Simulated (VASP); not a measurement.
# Sn3C5 (P4/mmm) in VASP: single point with PBE

Aim: the single point of Sn3C5 with PBE.

Program: VASP 6.6.1. These are calculated values, not measurements. Logs are shortened: lines on timing, memory, paths and dates and some standing lists are left out, and cuts for length are marked.

### 1 The cell of the first run

Symmetry: P4/mmm, No. 123, tetragonal system. Conventional cell: a = 3.729 Å, b = 3.729 Å, c = 9.344 Å, α = 90.00°, β = 90.00°, γ = 90.00°. Sn (site symmetry 4mm) has 5 C at 2.26 to 2.67 Å within 3.0 Å. Sn (site symmetry 4/mmm) has 10 C at 2.72 to 3.35 Å and 12 Sn at 3.73 to 3.93 Å within 4.0 Å. Within 1.8 Å of C (site symmetry 4mm) lie 1 C at 1.32 Å. Within 1.8 Å of C (site symmetry 4/mmm) lie 2 C at 1.32 Å. Within 1.8 Å of C (site symmetry 4mm) lie 1 C at 1.31 Å.

### 2 Single point, PBE

The input, POSCAR:

```
Sn3C5
1.0
    3.7292499649      0.0000000000      0.0000000000
    0.0000000000      3.7292499649      0.0000000000
    0.0000000000      0.0000000000      9.3442982821
Sn C
3 5
Direct
    0.5000000000      0.5000000000      0.1878330257
    0.5000000000      0.5000000000      0.8121669743
    0.0000000000      0.0000000000      0.5000000000
    0.0000000000      0.0000000000      0.1417286681
    0.0000000000      0.0000000000      0.8582713319
    0.0000000000      0.0000000000      0.0000000000
    0.5000000000      0.5000000000      0.4296713340
    0.5000000000      0.5000000000      0.5703286660
```

The input, INCAR.step1:

```
SYSTEM = Sn3C5
ALGO     = Normal         ! electronic algorithm
EDIFF    = 1E-6           ! SCF threshold, eV
ENCUT    = 520            ! plane-wave cutoff, eV
GGA      = PE             ! functional
GGA_COMPAT= .FALSE.      
ISIF     = 2              ! what is computed and relaxed
ISMEAR   = 0              ! smearing method
LASPH    = .TRUE.         ! aspherical terms in the spheres
LCHARG   = .TRUE.         ! write CHGCAR
LORBIT   = 11             ! projections on sites
LREAL    = .FALSE.        ! projectors in reciprocal space
LWAVE    = .FALSE.        ! write WAVECAR
NBANDS   = 41             ! bands
NEDOS    = 2001           ! points of the DOS
NELM     = 120            ! most SCF steps
PREC     = Accurate       ! precision mode
SIGMA    = 0.1            ! smearing width, eV
```

The input, KPOINTS.step1:

```
k-points
0
G
  8 8 4
  0 0 0
```

The input, INCAR.step2:

```
SYSTEM = Sn3C5
ALGO     = Normal         ! electronic algorithm
EDIFF    = 1E-6           ! SCF threshold, eV
ENCUT    = 520            ! plane-wave cutoff, eV
GGA      = PE             ! functional
GGA_COMPAT= .FALSE.      
ICHARG   = 11             ! starting density
ISIF     = 2              ! what is computed and relaxed
ISMEAR   = -5             ! smearing method
LASPH    = .TRUE.         ! aspherical terms in the spheres
LCHARG   = .FALSE.        ! write CHGCAR
LORBIT   = 11             ! projections on sites
LREAL    = .FALSE.        ! projectors in reciprocal space
LWAVE    = .FALSE.        ! write WAVECAR
NEDOS    = 2001           ! points of the DOS
NELM     = 120            ! most SCF steps
PREC     = Accurate       ! precision mode
SIGMA    = 0.1            ! smearing width, eV
```

The input, KPOINTS.step2:

```
k-points
0
G
  12 12 6
  0 0 0
```

Potentials or basis: VASP PAW PBE potentials, release 64 (Sn_d, C).

On the command line:

```
> cat potpaw_PBE.64/Sn_d/POTCAR potpaw_PBE.64/C/POTCAR > POTCAR
> cp INCAR.step1 INCAR
> cp KPOINTS.step1 KPOINTS
> mpirun -np 1 vasp_std > vasp.out
> cp INCAR.step2 INCAR
> cp KPOINTS.step2 KPOINTS
> mpirun -np 1 vasp_std > vasp.out
```

OUTCAR:

```text
SYSTEM = Sn3C5
   EDIFF = 1E-6
   ENCUT = 520
   GGA = PE
   ICHARG = 11
   ISIF = 2
   ISMEAR = -5
   LASPH = .TRUE.
   LORBIT = 11
   LREAL = .FALSE.
   NELM = 120
   PREC = Accurate

 ion  position               nearest neighbor table
   1  0.500  0.500  0.188-   7 2.26   4 2.67   4 2.67   4 2.67   4 2.67   2 3.51
   2  0.500  0.500  0.812-   8 2.26   5 2.67   5 2.67   5 2.67   5 2.67   1 3.51
   3  0.000  0.000  0.500-   7 2.72   8 2.72   7 2.72   8 2.72   7 2.72   8 2.72   7 2.72   8 2.72

   4  0.000  0.000  0.142-   6 1.32   1 2.67   1 2.67   1 2.67   1 2.67
   5  0.000  0.000  0.858-   6 1.32   2 2.67   2 2.67   2 2.67   2 2.67
   6  0.000  0.000  0.000-   4 1.32   5 1.32
   7  0.500  0.500  0.430-   8 1.31   1 2.26   3 2.72   3 2.72   3 2.72   3 2.72
   8  0.500  0.500  0.570-   7 1.31   2 2.26   3 2.72   3 2.72   3 2.72   3 2.72

  LATTYP: Found a simple tetragonal cell.
 ALAT       =     3.7292499649
 C/A-ratio  =     2.5056776483

  Lattice vectors:

 A1 = (   3.7292499649,   0.0000000000,   0.0000000000)
 A2 = (   0.0000000000,   3.7292499649,   0.0000000000)
 A3 = (   0.0000000000,   0.0000000000,   9.3442982821)

Analysis of symmetry for initial positions (statically):
=====================================================================
 Subroutine PRICEL returns:
 Original cell was already a primitive cell.

 Routine SETGRP: Setting up the symmetry group for a
 simple tetragonal supercell.

 Subroutine GETGRP returns: Found 16 space group operations
 (whereof 16 operations were pure point group operations)
 out of a pool of 16 trial point group operations.

The static configuration has the point symmetry D_4h.

Analysis of symmetry for dynamics (positions and initial velocities):
=====================================================================
 Subroutine PRICEL returns:
 Original cell was already a primitive cell.

 Routine SETGRP: Setting up the symmetry group for a
 simple tetragonal supercell.

 Subroutine GETGRP returns: Found 16 space group operations
 (whereof 16 operations were pure point group operations)
 out of a pool of 16 trial point group operations.

The dynamic configuration has the point symmetry D_4h.

 Subroutine INISYM returns: Found 16 space group operations
 (whereof 16 operations are pure point group operations),
 and found     1 'primitive' translations

----------------------------------------------------------------------------------------

                                     Primitive cell

  volume of cell :     129.9540

  direct lattice vectors                    reciprocal lattice vectors
     3.729249965  0.000000000  0.000000000     0.268150435  0.000000000  0.000000000
     0.000000000  3.729249965  0.000000000     0.000000000  0.268150435  0.000000000
     0.000000000  0.000000000  9.344298282     0.000000000  0.000000000  0.107017132

  length of vectors
     3.729249965  3.729249965  9.344298282     0.268150435  0.268150435  0.107017132

  position of ions in fractional coordinates (direct lattice)
     0.500000000  0.500000000  0.187833026
     0.500000000  0.500000000  0.812166974
     0.000000000  0.000000000  0.500000000
     0.000000000  0.000000000  0.141728668
     0.000000000  0.000000000  0.858271332
     0.000000000  0.000000000  0.000000000
     0.500000000  0.500000000  0.429671334
     0.500000000  0.500000000  0.570328666

  ion indices of the primitive-cell ions
   primitive index   ion index
                 1           1
                 2           2
                 3           3
                 4           4
                 5           5
                 6           6
                 7           7
                 8           8

----------------------------------------------------------------------------------------

 KPOINTS: k-points

Automatic generation of k-mesh.
 Grid dimensions read from file:
 generate k-points for:   12   12    6

 Generating k-lattice:

  Cartesian coordinates                     Fractional coordinates (reciprocal lattice)
     0.022345870  0.000000000  0.000000000     0.083333333  0.000000000  0.000000000
     0.000000000  0.022345870  0.000000000     0.000000000  0.083333333  0.000000000
     0.000000000  0.000000000  0.017836189     0.000000000  0.000000000  0.166666667

  Length of vectors
     0.022345870  0.022345870  0.017836189

  Shift w.r.t. Gamma in fractional coordinates (k-lattice)
     0.000000000  0.000000000  0.000000000

 TETIRR: Found   1296 inequivalent tetrahedra from     5184

 Subroutine IBZKPT returns following result:
 ===========================================

 Found    112 irreducible k-points:

 Following reciprocal coordinates:
            Coordinates               Weight
  0.000000  0.000000  0.000000      1.000000
  0.083333  0.000000  0.000000      4.000000
  0.166667  0.000000  0.000000      4.000000
  0.250000  0.000000  0.000000      4.000000
  0.333333  0.000000  0.000000      4.000000
  0.416667  0.000000  0.000000      4.000000
[... 16 lines left out ...]
  0.333333  0.333333  0.000000      4.000000
  0.416667  0.333333  0.000000      8.000000
 [... further k-points ...]
   k-points           NKPTS =    112   k-points in BZ     NKDIM =    112   number of bands    NBANDS=     37
   number of dos      NEDOS =   2001   number of ions     NIONS =      8
   total plane-waves  NPLWV =  54880
   dimension x,y,z NGX =    28 NGY =   28 NGZ =   70
   dimension x,y,z NGXF=    56 NGYF=   56 NGZF=  140
   ions per type =               3   5
   NGX,Y,Z   is equivalent  to a cutoff of  12.48, 12.48, 12.45 a.u.
   NGXF,Y,Z  is equivalent  to a cutoff of  24.96, 24.96, 24.91 a.u.
 SYSTEM =  Sn3C5
   PREC   = accura    normal or accurate (medium, high low for compatibility)
   ISTART =      0    job   : 0-new  1-cont  2-samecut
   ICHARG =     11    charge: 1-file 2-atom 10-const
   ISPIN  =      1    spin polarized calculation?
   LNONCOLLINEAR =      F non collinear calculations
   LSORBIT =      F    spin-orbit coupling
   LASPH  =      T    aspherical Exc in radial PAW
   ENCUT  =  520.0 eV  38.22 Ry    6.18 a.u.   6.93  6.93 17.37*2*pi/ulx,y,z
   NELM   =    120;   NELMIN=  2; NELMDL=  0     # of ELM steps
   EDIFF  = 0.1E-05   stopping-criterion for ELM
   LREAL  =      F    real-space projection
   EDIFFG = 0.1E-04   stopping-criterion for IOM
   NSW    =      0    number of steps for IOM
   IBRION =     -1    ionic relax: 0-MD 1-quasi-New 2-CG
   NFREE  =      0    steps in history (QN), initial steepest desc. (CG)
   ISIF   =      2    stress and relaxation
   ISYM   =      2    0-nonsym 1-usesym 2-fastsym
   POTIM  = 0.5000    time-step for ionic-motion
   TEBEG  =    0.0;   TEEND  =   0.0 temperature during run
   PSTRESS=    0.0 pullay stress
   NELECT =      62.0000    total number of electrons
   NUPDOWN=      -1.0000    fix difference up-down
   EMIN   =  10.00;   EMAX   =-10.00  energy-range for DOS
   EFERMI =   0.00;   METHOD = LEGACY
   ISMEAR =    -5;   SIGMA  =   0.10  broadening in eV -4-tet -1-fermi 0-gaus
   EFERMI_NEDOS =   21; number of points for ismear=-14 and -15
   IALGO  =     38    algorithm
   IMIX   =      4    mixing-type and parameters
     AMIX     =   0.40;   BMIX     =  1.00
     AMIX_MAG =   1.60;   BMIX_MAG =  1.00
  volume/ion in A,a.u.               =      16.24       109.62
  Fermi-wavevector in a.u.,A,eV,Ry     =   1.279211  2.417358 22.264310  1.636381
  Thomas-Fermi vector in A             =   2.411709
   LORBIT       =     11    0 simple, 1 ext, 2 COOP (PROOUT), +10 PAW based schemes
   GGA     = PE    functional components
   LHFCALC =     F    Hartree Fock is set to
   AEXX    =    0.0000 exact exchange contribution
   IVDW    =     0    specifies the selected vdW correction
   LEPSILON=     F    determine dielectric tensor
   LRPA    =     F    only Hartree local field effects (RPA)
 non-spin polarized calculation
 Fermi weights with tetrahedron method with Bloechl corrections
  energy-cutoff  :      520.00
  volume of cell :      129.95
 maximum number of plane-waves:      3552
 NGX is ok and might be reduce to    28

 number of electron      62.0000030 magnetization

 Free energy of the ion-electron system (eV)
  ---------------------------------------------------
  ext. energy  EPLUGINS =         0.00000000
  ---------------------------------------------------
  free energy    TOTEN  =       -48.08715501 eV

  energy without entropy =      -48.08715501  energy(sigma->0) =      -48.08715501

 E-fermi :   6.6110     XC(G=0): -10.2939

 val. band max:        6.5524098890   @ k =   0.5000   0.3333   0.1667
 cond. band min:       6.5286549351   @ k =   0.4167   0.2500   0.1667
 fundamental gap:     -0.0237549540
 Fermi energy:         6.6109869808

 k-point     1 :       0.0000    0.0000    0.0000
  band No.  band energies     occupation
      1     -15.2008      2.00000
      2     -15.1888      2.00000
      3     -15.1867      2.00000
      4     -15.1525      2.00000
      5     -15.1224      2.00000
      6     -15.1210      2.00000
[... 29 lines left out ...]
     36       9.9017      0.00000
     37      10.2517      0.00000

 k-point     2 :       0.0833    0.0000    0.0000
  band No.  band energies     occupation
      1     -15.1996      2.00000
      2     -15.1860      2.00000
      3     -15.1842      2.00000
      4     -15.1511      2.00000
      5     -15.1240      2.00000
      6     -15.1225      2.00000
[... 872 lines left out ...]
 k-point    24 :       0.4167    0.3333    0.0000
  band No.  band energies     occupation
      1     -15.1760      2.00000
      2     -15.1742      2.00000
      3     -15.1679      2.00000
      4     -15.1331      2.00000
      5     -15.1289      2.00000
      6     -15.1247      2.00000
[... 29 lines left out ...]
     36       9.8320      0.00000
     37      10.3746      0.00000

 [... further k-points ...]

------------------------ aborting loop because EDIFF is reached ----------------------------------------

  FORCE on cell =-STRESS in cart. coord.  units (eV):
  Direction    XX          YY          ZZ          XY          YZ          ZX
  --------------------------------------------------------------------------------------
  -------------------------------------------------------------------------------------
  Total       -0.0532694     -0.0532694      0.2524006      0.0000000     -0.0000000      0.0000000
  in kB       -0.6567478     -0.6567478      3.1117971      0.0000000     -0.0000000      0.0000000
  external PRESSURE =       0.5994339 kB  Pullay stress =       0.0000000 kB

 VOLUME and BASIS-vectors are now :
 -----------------------------------------------------------------------------
  energy-cutoff  :      520.00
  volume of cell :      129.95
      direct lattice vectors                 reciprocal lattice vectors
     3.729249965  0.000000000  0.000000000     0.268150435  0.000000000  0.000000000
     0.000000000  3.729249965  0.000000000     0.000000000  0.268150435  0.000000000
     0.000000000  0.000000000  9.344298282     0.000000000  0.000000000  0.107017132

 POSITION                                       TOTAL-FORCE (eV/Angst)
 -----------------------------------------------------------------------------------
      1.86462      1.86462      1.75517        -0.000000     -0.000000      0.004678
      1.86462      1.86462      7.58913        -0.000000     -0.000000     -0.004678
      0.00000      0.00000      4.67215        -0.000000     -0.000000      0.000000
      0.00000      0.00000      1.32435         0.000000     -0.000000      0.023278
      0.00000      0.00000      8.01994        -0.000000     -0.000000     -0.023278
      0.00000      0.00000      0.00000        -0.000000     -0.000000      0.000000
      1.86462      1.86462      4.01498        -0.000000      0.000000     -0.075557
      1.86462      1.86462      5.32932         0.000000      0.000000      0.075557
 -----------------------------------------------------------------------------------
    total drift:                                0.000000      0.000000      0.000000

  FREE ENERGIE OF THE ION-ELECTRON SYSTEM (eV)
  ---------------------------------------------------
  free  energy   TOTEN  =       -48.0871550069 eV

  energy  without entropy=      -48.0871550069  energy(sigma->0) =      -48.08715501

 total charge

# of ion       s       p       d       tot
------------------------------------------
    1        1.288   0.762  10.023  12.073
    2        1.288   0.762  10.023  12.073
    3        1.445   0.653   9.997  12.096
    4        0.903   1.498   0.000   2.401
    5        0.903   1.498   0.000   2.401
    6        0.930   1.705   0.000   2.635
    7        0.907   1.542   0.000   2.449
    8        0.907   1.542   0.000   2.449
--------------------------------------------------
tot          8.572   9.961  30.043  48.577
```

Wall time 11 min (1 thread of Oxide Virtual Turin-like, shared host); peak memory 0.47 GiB.

What came out:

- Valence electrons inside the program's atomic spheres: Sn 12.07, 12.10 (each value once); C 2.40, 2.63, 2.45 (each value once)

Caveat: spin-orbit coupling is left out, which moves the levels of the heavy elements.
